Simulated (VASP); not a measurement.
# TePb (rock salt type) in VASP: notebook

The runs below take TePb (rock salt type) through single point, with PBE.

Program: VASP 6.6.1. These are calculated values, not measurements. Logs are shortened: lines on timing, memory, paths and dates and some standing lists are left out, and cuts for length are marked.

### 1 The cell of the first run

Symmetry: R3m, No. 160, trigonal system. Conventional cell: a = 4.646 Å, b = 4.646 Å, c = 11.380 Å, α = 90.00°, β = 90.00°, γ = 120.00°. Within 4.3 Å of Pb (site symmetry 3m) lie 6 Te at 3.25 to 3.32 Å. Within 4.3 Å of Te (site symmetry 3m) lie 6 Pb at 3.25 to 3.32 Å.

### 2 Single point, PBE

File INCAR:

```
ALGO = Normal
EDIFF = 1E-6
ENCUT = 520
GGA = PE
ISIF = 2
ISMEAR = -1
LASPH = T
LCHARG = F
LREAL = F
LWAVE = F
NBANDS = 17
NELM = 100
PREC = Accurate
SIGMA = 0.05
```

File KPOINTS:

```
k-points
0
Gamma
  4 4 4
```

File POSCAR:

```
TePb
1.0
    0.0000000000      3.2850000000      3.2850000000
    3.2850000000      0.0000000000      3.2850000000
    3.2850000000      3.2850000000      0.0000000000
Pb Te
1 1
Direct
    0.0052726052      0.0052726052      0.0052726052
    0.5000000000      0.5000000000      0.5000000000
```

Potentials or basis: VASP PAW PBE potentials, release 64 (Pb_d, Te).

Launch:

```
$ cat potpaw_PBE.64/Pb_d/POTCAR potpaw_PBE.64/Te/POTCAR > POTCAR
$ mpirun -np 1 vasp_std > vasp.out
```

OUTCAR:

```text
EDIFF = 1E-6
   ENCUT = 520
   GGA = PE
   ISIF = 2
   ISMEAR = -1
   LASPH = T
   LREAL = F
   NELM = 100
   PREC = Accurate

 ion  position               nearest neighbor table
   1  0.005  0.005  0.005-   2 3.25   2 3.25   2 3.25   2 3.32   2 3.32   2 3.32
   2  0.500  0.500  0.500-   1 3.25   1 3.25   1 3.25   1 3.32   1 3.32   1 3.32

  LATTYP: Found a face centered cubic cell.
 ALAT       =     6.5700000000

  Lattice vectors:

 A1 = (   0.0000000000,   3.2850000000,   3.2850000000)
 A2 = (   3.2850000000,   0.0000000000,   3.2850000000)
 A3 = (   3.2850000000,   3.2850000000,   0.0000000000)

Analysis of symmetry for initial positions (statically):
=====================================================================
 Subroutine PRICEL returns:
 Original cell was already a primitive cell.

 Routine SETGRP: Setting up the symmetry group for a
 face centered cubic supercell.

 Subroutine GETGRP returns: Found  6 space group operations
 (whereof  6 operations were pure point group operations)
 out of a pool of 48 trial point group operations.

The static configuration has the point symmetry C_3v.

Analysis of symmetry for dynamics (positions and initial velocities):
=====================================================================
 Subroutine PRICEL returns:
 Original cell was already a primitive cell.

 Routine SETGRP: Setting up the symmetry group for a
 face centered cubic supercell.

 Subroutine GETGRP returns: Found  6 space group operations
 (whereof  6 operations were pure point group operations)
 out of a pool of 48 trial point group operations.

The dynamic configuration has the point symmetry C_3v.

 Subroutine INISYM returns: Found  6 space group operations
 (whereof  6 operations are pure point group operations),
 and found     1 'primitive' translations

----------------------------------------------------------------------------------------

                                     Primitive cell

  volume of cell :      70.8983

  direct lattice vectors                    reciprocal lattice vectors
     0.000000000  3.285000000  3.285000000    -0.152207002  0.152207002  0.152207002
     3.285000000  0.000000000  3.285000000     0.152207002 -0.152207002  0.152207002
[... 66 lines left out ...]
   ICHARG =      2    charge: 1-file 2-atom 10-const
   ISPIN  =      1    spin polarized calculation?
   LNONCOLLINEAR =      F non collinear calculations
   LSORBIT =      F    spin-orbit coupling
   LASPH  =      T    aspherical Exc in radial PAW
   ENCUT  =  520.0 eV  38.22 Ry    6.18 a.u.   8.64  8.64  8.64*2*pi/ulx,y,z
   NELM   =    100;   NELMIN=  2; NELMDL= -5     # of ELM steps
   EDIFF  = 0.1E-05   stopping-criterion for ELM
   LREAL  =      F    real-space projection
   EDIFFG = 0.1E-04   stopping-criterion for IOM
   NSW    =      0    number of steps for IOM
   IBRION =     -1    ionic relax: 0-MD 1-quasi-New 2-CG
   NFREE  =      0    steps in history (QN), initial steepest desc. (CG)
   ISIF   =      2    stress and relaxation
   ISYM   =      2    0-nonsym 1-usesym 2-fastsym
   POTIM  = 0.5000    time-step for ionic-motion
   TEBEG  =    0.0;   TEEND  =   0.0 temperature during run
   PSTRESS=    0.0 pullay stress
   NELECT =      20.0000    total number of electrons
   NUPDOWN=      -1.0000    fix difference up-down
   EMIN   =  10.00;   EMAX   =-10.00  energy-range for DOS
   EFERMI =   0.00;   METHOD = LEGACY
   ISMEAR =    -1;   SIGMA  =   0.05  broadening in eV -4-tet -1-fermi 0-gaus
   EFERMI_NEDOS =   21; number of points for ismear=-14 and -15
   IALGO  =     38    algorithm
   IMIX   =      4    mixing-type and parameters
     AMIX     =   0.40;   BMIX     =  1.00
     AMIX_MAG =   1.60;   BMIX_MAG =  1.00
  volume/ion in A,a.u.               =      35.45       239.22
  Fermi-wavevector in a.u.,A,eV,Ry     =   1.073675  2.028951 15.684493  1.152778
  Thomas-Fermi vector in A             =   2.209481
   LORBIT       =      0    0 simple, 1 ext, 2 COOP (PROOUT), +10 PAW based schemes
   GGA     = PE    functional components
   LHFCALC =     F    Hartree Fock is set to
   AEXX    =    0.0000 exact exchange contribution
   IVDW    =     0    specifies the selected vdW correction
   LEPSILON=     F    determine dielectric tensor
   LRPA    =     F    only Hartree local field effects (RPA)
 non-spin polarized calculation
  energy-cutoff  :      520.00
  volume of cell :       70.90
 maximum number of plane-waves:      1924
 NGX is ok and might be reduce to    36

 number of electron      20.0000001 magnetization

 Free energy of the ion-electron system (eV)
  ---------------------------------------------------
  ext. energy  EPLUGINS =         0.00000000
  ---------------------------------------------------
  free energy    TOTEN  =        -7.51655167 eV

  energy without entropy =       -7.51652690  energy(sigma->0) =       -7.51653928

 E-fermi :   5.4056     XC(G=0):  -9.0806

 val. band max:        4.9851297013   @ k =   0.5000   0.0000   0.0000
 cond. band min:       5.8268832391   @ k =   0.5000   0.0000   0.0000
 fundamental gap:      0.8417535378
 Fermi energy:         5.4056330664

 k-point     1 :       0.0000    0.0000    0.0000
  band No.  band energies     occupation
      1     -11.6550      2.00000
      2     -11.6550      2.00000
      3     -11.6490      2.00000
      4     -11.6487      2.00000
      5     -11.6487      2.00000
      6      -6.6266      2.00000
[... 237 lines left out ...]
      4     -11.6425      2.00000
      5     -11.6278      2.00000
      6      -4.9753      2.00000
[... 9 lines left out ...]
     16      15.8234      0.00000
     17      15.8996      0.00000

------------------------ aborting loop because EDIFF is reached ----------------------------------------

  FORCE on cell =-STRESS in cart. coord.  units (eV):
  Direction    XX          YY          ZZ          XY          YZ          ZX
  --------------------------------------------------------------------------------------
  -------------------------------------------------------------------------------------
  Total       -0.0140411     -0.0140411     -0.0140411      0.0046718      0.0046718      0.0046718
  in kB       -0.3173044     -0.3173044     -0.3173044      0.1055749      0.1055749      0.1055749
  external PRESSURE =      -0.3173044 kB  Pullay stress =       0.0000000 kB

 VOLUME and BASIS-vectors are now :
 -----------------------------------------------------------------------------
  energy-cutoff  :      520.00
  volume of cell :       70.90
      direct lattice vectors                 reciprocal lattice vectors
     0.000000000  3.285000000  3.285000000    -0.152207002  0.152207002  0.152207002
     3.285000000  0.000000000  3.285000000     0.152207002 -0.152207002  0.152207002
     3.285000000  3.285000000  0.000000000     0.152207002  0.152207002 -0.152207002

 POSITION                                       TOTAL-FORCE (eV/Angst)
 -----------------------------------------------------------------------------------
      0.03464      0.03464      0.03464         0.016964      0.016964      0.016964
      3.28500      3.28500      3.28500        -0.016964     -0.016964     -0.016964
 -----------------------------------------------------------------------------------
    total drift:                                0.000188      0.000188      0.000188

  FREE ENERGIE OF THE ION-ELECTRON SYSTEM (eV)
  ---------------------------------------------------
  free  energy   TOTEN  =        -7.5165516650 eV

  energy  without entropy=       -7.5165269037  energy(sigma->0) =       -7.51653928
```

OSZICAR:

```text
N       E                     dE             d eps       ncg     rms          rms(c)
DAV:   1     0.153433303315E+03    0.15343E+03   -0.90409E+03   442   0.112E+03
DAV:   2     0.252550124718E+01   -0.15091E+03   -0.14599E+03   468   0.291E+02
DAV:   3    -0.739864451147E+01   -0.99241E+01   -0.98755E+01   579   0.807E+01
DAV:   4    -0.765141550229E+01   -0.25277E+00   -0.25267E+00   562   0.152E+01
DAV:   5    -0.766159561391E+01   -0.10180E-01   -0.10180E-01   648   0.260E+00    0.305E+00
DAV:   6    -0.751843114829E+01    0.14316E+00   -0.32976E-01   632   0.378E+00    0.184E+00
DAV:   7    -0.751451304472E+01    0.39181E-02   -0.90611E-02   548   0.140E+00    0.919E-01
DAV:   8    -0.751679562981E+01   -0.22826E-02   -0.11354E-02   547   0.108E+00    0.185E-01
DAV:   9    -0.751648643902E+01    0.30919E-03   -0.17673E-03   614   0.430E-01    0.695E-02
DAV:  10    -0.751654697947E+01   -0.60540E-04   -0.16865E-04   525   0.845E-02    0.224E-02
DAV:  11    -0.751655154680E+01   -0.45673E-05   -0.31389E-05   604   0.441E-02    0.921E-03
DAV:  12    -0.751655166501E+01   -0.11821E-06   -0.20979E-06   540   0.116E-02
   1 F= -.75165517E+01 E0= -.75165393E+01  d E =-.247613E-04
```

Run time: 17 s. Hardware: 1 thread of Intel Xeon Platinum 8488C (Sapphire Rapids), shared host; peak memory 0.2 GiB.

Results:

* Free energy: -7.5166 eV
* Pressure: 0.0 GPa
* Largest force: 0.029 eV/Å
* Band gap on the k mesh: 0.84 eV

Forces on the atoms (eV/Å):
```
Pb   0.017  0.017  0.017
Te  -0.017 -0.017 -0.017
```

Caveat: spin-orbit coupling is left out, which moves the levels of the heavy elements.

### 3 Single point, PBE

File INCAR:

```
PREC = Accurate
ENCUT = 520
EDIFF = 1E-6
ISMEAR = -1
SIGMA = 0.02
LREAL = F
LASPH = T
NELM = 100
ALGO = Normal
ISIF = 2
LWAVE = F
LCHARG = F
GGA = PE
NBANDS = 17
```

File KPOINTS:

```
Automatic mesh
0
Gamma
  6 6 6
```

POSCAR: that of step 2 with these lines changed.

```diff
@@ -8,3 +8,3 @@
 Direct
-    0.0052726052      0.0052726052      0.0052726052
+    0.0000000000      0.0000000000      0.0000000000
     0.5000000000      0.5000000000      0.5000000000
```

Potentials or basis: VASP PAW PBE potentials, release 64 (Pb_d, Te).

Launch:

```
$ cat potpaw_PBE.64/Pb_d/POTCAR potpaw_PBE.64/Te/POTCAR > POTCAR
$ mpirun -np 1 vasp_std > vasp.out
```

Run time: 20 s. Hardware: 1 thread of Intel Xeon Platinum 8488C (Sapphire Rapids), shared host; peak memory 0.2 GiB.

It converged, with:

```
Free energy            : -7.5239 eV
Pressure               : -0.1 GPa
Band gap on the k mesh : 0.83 eV
```

Levels at points of the mesh, in eV from the valence-band top:
```
           k point  band 6  band 7  band 8  band 9  band 10  band 11  band 12  band 13  band 14  band 15
(0.00, 0.00, 0.00)  -11.61   -5.71   -1.15   -1.15    -1.15     4.03     4.03     4.03     5.92     5.92
(0.50, 0.00, 0.00)  -10.30   -8.33   -0.73   -0.73     0.00     0.83     1.40     1.40     8.34     9.14
(0.50, 0.50, 0.00)  -10.10   -7.21   -4.11   -2.51    -2.51     3.51     5.30     5.30     6.43    10.00
```

Caveat: spin-orbit coupling is left out, which moves the levels of the heavy elements. A k mesh can miss the band edges.

### 4 Single point, PBE

File INCAR:

```
SYSTEM = TePb
ALGO = Normal
EDIFF = 1E-7
ENCUT = 520
GGA = PE
ISIF = 2
ISMEAR = -1
LASPH = .True.
LCHARG = .False.
LREAL = .False.
LWAVE = .False.
NBANDS = 17
NELM = 60
PREC = Accurate
SIGMA = 0.02
```

File KPOINTS:

```
k-points
0
Gamma
  6 6 6
  0 0 0
```

POSCAR is that of step 3.

Launch:

```
$ cat potpaw_PBE.64/Pb_d/POTCAR potpaw_PBE.64/Te/POTCAR > POTCAR
$ mpirun -np 1 vasp_std > vasp.out
```

Run time: 20 s. Hardware: 1 thread of Intel Xeon Platinum 8488C (Sapphire Rapids), shared host; peak memory 0.2 GiB.

Results (log left out):

```
Free energy            : -7.5239 eV
Pressure               : 0.0 GPa
Band gap on the k mesh : 0.83 eV
```

Levels at points of the mesh, in eV from the valence-band top:
```
           k point  band 6  band 7  band 8  band 9  band 10  band 11  band 12  band 13  band 14  band 15
(0.00, 0.00, 0.00)  -11.61   -5.71   -1.15   -1.15    -1.15     4.03     4.03     4.03     5.92     5.92
(0.50, 0.00, 0.00)  -10.30   -8.33   -0.73   -0.73     0.00     0.83     1.40     1.40     8.34     9.14
(0.50, 0.50, 0.00)  -10.10   -7.22   -4.11   -2.51    -2.51     3.51     5.30     5.30     6.43    10.00
```

Caveat: spin-orbit coupling is left out, which moves the levels of the heavy elements. A k mesh can miss the band edges.
